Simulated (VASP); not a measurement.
Input of a VASP 6.6.1 run:

File INCAR:

```
SYSTEM = PtF2
PREC = Accurate
ENCUT = 600
EDIFF = 1E-6
ISMEAR = 0
SIGMA = 0.15
LREAL = .False.
LASPH = .True.
NELM = 120
ALGO = Normal
ISIF = 2
LWAVE = .False.
LCHARG = .False.
GGA = PE
NBANDS = 33
GGA_COMPAT = .False.
```

File KPOINTS:

```
regular mesh
0
Gamma
  3 3 3
  0 0 0
```

Contents of POSCAR:

```
PtF2
1.0
    0.0000000000      3.2479769772      3.2479769772
    3.2479769772      0.0000000000      3.2479769772
    3.2479769772      3.2479769772      0.0000000000
Pt F
2 4
Direct
    0.5000000000      0.5000000000      0.5000000000
    0.7500000000      0.7500000000      0.7500000000
    0.1250000000      0.1250000000      0.1250000000
    0.6250000000      0.1250000000      0.1250000000
    0.1250000000      0.1250000000      0.6250000000
    0.1250000000      0.6250000000      0.1250000000
```

Potentials or basis: VASP PAW PBE potentials, release 64 (Pt, F).

Launch:

```sh
$ cat potpaw_PBE.64/Pt/POTCAR potpaw_PBE.64/F/POTCAR > POTCAR
$ mpirun -np 1 vasp_std > vasp.out
```

Problem. Estimate the band gap on the k mesh.

Solution. 0.07 eV (least direct gap 0.21 eV).

Problem. Predict the pressure.

Solution. -1.1 GPa.

Caveat: the k points lie up to 0.56 Å⁻¹ apart; spin-orbit coupling is left out, which moves the levels of the heavy elements; an odd mesh through Γ misses points on the zone boundary, where band edges can lie.

Timing: the PBE single point behind this (6 atoms in its input) took 25 s of wall time on one MPI rank of Intel Xeon Platinum 8375C (Ice Lake). The host was shared with other jobs, which can slow a run.
